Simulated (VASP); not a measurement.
# Rb (P6/mmm) in VASP: a series of runs, part 2 of 2

VASP 6.6.1. The steps go on from the part before.

## Step 4: Single point, BLYP (88.63 Å³/atom)

This run uses another cell than the first one, of 88.63 Å³/atom.

File INCAR:

```
SYSTEM = Rb
  PREC = Accurate
  ENCUT = 520
  EDIFF = 1E-7
  ISMEAR = -1
  SIGMA = 0.1
  LREAL = .False.
  LASPH = .True.
  NELM = 80
  ALGO = Normal
  ISIF = 2
  LWAVE = .False.
  LCHARG = .False.
  GGA = B5
  ALDAX = 1.0
  AGGAX = 1.0
  AGGAC = 1.0
  ALDAC = 0.0
  NBANDS = 20
```

File KPOINTS:

```
regular mesh
0
Gamma
  6 6 9
  0 0 0
```

File POSCAR:

```
Rb
1.0
    7.9945957531      0.0000000000      0.0000000000
   -3.9972978765      6.9235230152      0.0000000000
    0.0000000000      0.0000000000      4.8039677363
Rb
3
Direct
    1.0000000000      0.0000000000      1.0000000000
    0.3333333333      0.6666666667      0.5000000000
    0.6666666667      0.3333333333      0.5000000000
```

Potentials or basis: VASP PAW PBE potentials, release 64 (Rb_sv).

The run is started by

```console
$ cat potpaw_PBE.64/Rb_sv/POTCAR > POTCAR
$ mpirun -np 1 vasp_std > vasp.out
```

OUTCAR:

```text
SYSTEM = Rb
   PREC = Accurate
   ENCUT = 520
   EDIFF = 1E-7
   ISMEAR = -1
   LREAL = .False.
   LASPH = .True.
   NELM = 80
   ISIF = 2
   GGA = B5

 ion  position               nearest neighbor table
   1  0.000  0.000  0.000-   2 5.20   3 5.20   2 5.20   3 5.20   2 5.20   2 5.20   3 5.20   3 5.20
                             3 5.20   3 5.20   2 5.20   2 5.20
   2  0.333  0.667  0.500-   3 4.62   3 4.62   3 4.62   1 5.20   1 5.20   1 5.20   1 5.20   1 5.20
                             1 5.20
   3  0.667  0.333  0.500-   2 4.62   2 4.62   2 4.62   1 5.20   1 5.20   1 5.20   1 5.20   1 5.20
                             1 5.20

  LATTYP: Found a hexagonal cell.
 ALAT       =     7.9945957531
 C/A-ratio  =     0.6009018948

  Lattice vectors:

 A1 = (   7.9945957531,   0.0000000000,   0.0000000000)
 A2 = (  -3.9972978765,   6.9235230152,   0.0000000000)
 A3 = (   0.0000000000,   0.0000000000,   4.8039677363)

Analysis of symmetry for initial positions (statically):
=====================================================================
 Subroutine PRICEL returns:
 Original cell was already a primitive cell.

 Routine SETGRP: Setting up the symmetry group for a
 hexagonal supercell.

 Subroutine GETGRP returns: Found 24 space group operations
 (whereof 24 operations were pure point group operations)
 out of a pool of 24 trial point group operations.

The static configuration has the point symmetry D_6h.

Analysis of symmetry for dynamics (positions and initial velocities):
=====================================================================
 Subroutine PRICEL returns:
 Original cell was already a primitive cell.

 Routine SETGRP: Setting up the symmetry group for a
 hexagonal supercell.

 Subroutine GETGRP returns: Found 24 space group operations
 (whereof 24 operations were pure point group operations)
 out of a pool of 24 trial point group operations.
[... 118 lines left out ...]
   ISMEAR =    -1;   SIGMA  =   0.10  broadening in eV -4-tet -1-fermi 0-gaus
   EFERMI_NEDOS =   21; number of points for ismear=-14 and -15
   IALGO  =     38    algorithm
   IMIX   =      4    mixing-type and parameters
     AMIX     =   0.40;   BMIX     =  1.00
     AMIX_MAG =   1.60;   BMIX_MAG =  1.00
  volume/ion in A,a.u.               =      88.63       598.13
  Fermi-wavevector in a.u.,A,eV,Ry     =   0.763756  1.443290  7.936602  0.583324
  Thomas-Fermi vector in A             =   1.863508
   LORBIT       =      0    0 simple, 1 ext, 2 COOP (PROOUT), +10 PAW based schemes
   GGA     = B5    functional components
   LHFCALC =     F    Hartree Fock is set to
   AEXX    =    0.0000 exact exchange contribution
   IVDW    =     0    specifies the selected vdW correction
   LEPSILON=     F    determine dielectric tensor
   LRPA    =     F    only Hartree local field effects (RPA)
 non-spin polarized calculation
  energy-cutoff  :      520.00
  volume of cell :      265.90
 maximum number of plane-waves:      7188
 NGX is ok and might be reduce to    60

 number of electron      26.9999999 magnetization

 Free energy of the ion-electron system (eV)
  ---------------------------------------------------
  ext. energy  EPLUGINS =         0.00000000
  ---------------------------------------------------
  free energy    TOTEN  =        -1.82187501 eV

  energy without entropy =       -1.73122923  energy(sigma->0) =       -1.77655212

 E-fermi :   0.5105     XC(G=0):  -5.1281

 val. band max:        0.5041470164   @ k =   0.1667   0.1667   0.0000
 cond. band min:       0.5229507241   @ k =   0.1667   0.1667   0.0000
 fundamental gap:      0.0188037077
 Fermi energy:         0.5105428257

 k-point     1 :       0.0000    0.0000    0.0000
  band No.  band energies     occupation
      1     -28.5246      2.00000
      2     -28.5177      2.00000
      3     -28.4686      2.00000
      4     -12.7076      2.00000
      5     -12.7076      2.00000
      6     -12.6463      2.00000
[... 541 lines left out ...]
     19       2.4735      0.00000
     20       3.1564      0.00000

 [... further k-points ...]

------------------------ aborting loop because EDIFF is reached ----------------------------------------

  FORCE on cell =-STRESS in cart. coord.  units (eV):
  Direction    XX          YY          ZZ          XY          YZ          ZX
  --------------------------------------------------------------------------------------
  -------------------------------------------------------------------------------------
  Total        0.3947242      0.3947242      0.3634549      0.0000000      0.0000000      0.0000000
  in kB        2.3783763      2.3783763      2.1899658      0.0000000      0.0000000      0.0000000
  external PRESSURE =       2.3155728 kB  Pullay stress =       0.0000000 kB

 VOLUME and BASIS-vectors are now :
 -----------------------------------------------------------------------------
  energy-cutoff  :      520.00
  volume of cell :      265.90
      direct lattice vectors                 reciprocal lattice vectors
     7.994595753  0.000000000  0.000000000     0.125084498  0.072217569  0.000000000
    -3.997297876  6.923523015  0.000000000     0.000000000  0.144435138  0.000000000
     0.000000000  0.000000000  4.803967736     0.000000000  0.000000000  0.208161265

 POSITION                                       TOTAL-FORCE (eV/Angst)
 -----------------------------------------------------------------------------------
      0.00000      0.00000      0.00000        -0.000000      0.000000      0.000000
     -0.00000      4.61568      2.40198         0.000000      0.000000      0.000000
      3.99730      2.30784      2.40198        -0.000000      0.000000      0.000000
 -----------------------------------------------------------------------------------
    total drift:                                0.000000     -0.000000      0.000000

  FREE ENERGIE OF THE ION-ELECTRON SYSTEM (eV)
  ---------------------------------------------------
  free  energy   TOTEN  =        -1.8218750051 eV

  energy  without entropy=       -1.7312292257  energy(sigma->0) =       -1.77655212
```

OSZICAR:

```text
N       E                     dE             d eps       ncg     rms          rms(c)
DAV:   1     0.189639322605E+03    0.18964E+03   -0.10142E+04  1400   0.103E+03
DAV:   2     0.183820875571E+02   -0.17126E+03   -0.16841E+03  1744   0.214E+02
DAV:   3    -0.113163307425E+01   -0.19514E+02   -0.19465E+02  2204   0.687E+01
DAV:   4    -0.180655668279E+01   -0.67492E+00   -0.67296E+00  1940   0.132E+01
DAV:   5    -0.182849075538E+01   -0.21934E-01   -0.21931E-01  2012   0.194E+00    0.136E+00
DAV:   6    -0.182287206438E+01    0.56187E-02   -0.10516E-02  1944   0.551E-01    0.816E-01
DAV:   7    -0.182130262792E+01    0.15694E-02   -0.12401E-02  1664   0.571E-01    0.979E-02
DAV:   8    -0.182169941623E+01   -0.39679E-03   -0.97909E-04  1996   0.144E-01    0.223E-02
DAV:   9    -0.182179926586E+01   -0.99850E-04   -0.13088E-04  1780   0.375E-02    0.127E-02
DAV:  10    -0.182186867498E+01   -0.69409E-04   -0.21955E-04  1596   0.457E-02    0.373E-03
DAV:  11    -0.182187241415E+01   -0.37392E-05   -0.79879E-06  1948   0.755E-03    0.245E-03
DAV:  12    -0.182187477977E+01   -0.23656E-05   -0.72326E-06  1592   0.714E-03    0.117E-03
DAV:  13    -0.182187486616E+01   -0.86386E-07   -0.11821E-06  1408   0.312E-03    0.658E-04
DAV:  14    -0.182187498407E+01   -0.11791E-06   -0.19034E-07  1560   0.140E-03    0.130E-04
DAV:  15    -0.182187500512E+01   -0.21052E-07   -0.15055E-08  1040   0.518E-04
   1 F= -.18218750E+01 E0= -.17765521E+01  d E =-.906458E-01
```

It took 1.9 min on 1 thread of Intel Xeon Platinum 8488C (Sapphire Rapids), shared host; peak memory 0.41 GiB.

What came out:

```yaml
Free_energy: -1.8219 eV
Pressure: 0.2 GPa
Band_gap_on_the_k_mesh: zero (an odd number of electrons rules out a gap without spin polarisation)
```

Caveat: the PAW data sets were made with another functional, which shifts forces and pressure a little.

## Step 5: Single point, BLYP (92.49 Å³/atom)

This run uses another cell than the first one, of 92.49 Å³/atom.

File INCAR:

```
PREC     = Accurate       # precision mode
ENCUT    = 520            # plane-wave cutoff, eV
EDIFF    = 1E-6           # SCF threshold, eV
ISMEAR   = -1             # smearing method
SIGMA    = 0.1            # smearing width, eV
LREAL    = False          # projectors in reciprocal space
LASPH    = True           # aspherical terms in the spheres
NELM     = 60             # most SCF steps
ALGO     = Normal         # electronic algorithm
ISIF     = 2              # what is computed and relaxed
LWAVE    = False          # write WAVECAR
LCHARG   = False          # write CHGCAR
GGA      = B5             # functional
ALDAX    = 1.0          
AGGAX    = 1.0          
AGGAC    = 1.0          
ALDAC    = 0.0          
NBANDS   = 20             # bands
```

File KPOINTS:

```
regular mesh
0
Gamma
  6 6 9
```

File POSCAR:

```
Rb
1.0
    8.1088196961      0.0000000000      0.0000000000
   -4.0544098481      7.0224438515      0.0000000000
    0.0000000000      0.0000000000      4.8726051201
Rb
3
Direct
    1.0000000000      0.0000000000      1.0000000000
    0.3333333333      0.6666666667      0.5000000000
    0.6666666667      0.3333333333      0.5000000000
```

The run is started by

```console
$ cat potpaw_PBE.64/Rb_sv/POTCAR > POTCAR
$ mpirun -np 1 vasp_std > vasp.out
```

Wall time 1.7 min (1 thread of Intel Xeon Platinum 8488C (Sapphire Rapids), shared host); peak memory 0.41 GiB.

It converged, with:

```yaml
Free_energy: -1.8343 eV
Pressure: 0.1 GPa
Band_gap_on_the_k_mesh: zero (an odd number of electrons rules out a gap without spin polarisation)
```

Levels at points of the mesh, in eV from the Fermi level:
```tsv
k point	band 11	band 12	band 13	band 14	band 15	band 16
(0.00, 0.00, 0.00)	-13.12	-13.10	-1.96	1.03	1.12	1.12
(0.50, 0.00, 0.00)	-13.14	-13.10	-1.04	-1.04	0.16	0.85
```

Caveat: the PAW data sets were made with another functional, which shifts forces and pressure a little.

## Step 6: Summary

```csv
task,cell,k mesh,cutoff (eV),gap on the mesh (eV),pressure (GPa)
relaxation of cell and atoms,"relaxed from a = 7.896, b = 7.896, c = 4.840 Å, angles 90.0, 90.0, 120.0°, 3 atoms",5 × 5 × 7,600,none,0.0
single point,"a = 7.877, b = 7.877, c = 4.733 Å, angles 90.0, 90.0, 120.0°, 3 atoms",6 × 6 × 9,520,none,0.4
single point,"a = 7.995, b = 7.995, c = 4.804 Å, angles 90.0, 90.0, 120.0°, 3 atoms",6 × 6 × 9,520,none,0.2
single point,"a = 8.109, b = 8.109, c = 4.873 Å, angles 90.0, 90.0, 120.0°, 3 atoms",6 × 6 × 9,520,none,0.1
```

Alike in all rows: level BLYP; potentials or basis VASP PAW PBE potentials, release 64 (Rb_sv); no spin polarisation; smearing fermi-dirac 0.1 eV.

Caveats: the PAW data sets were made with another functional, which shifts forces and pressure a little.

Total energies depend on the potentials used, so only differences within one code and one set of settings carry meaning.

The gap in the log of VASP goes by the Fermi energy; the results here count the filled bands.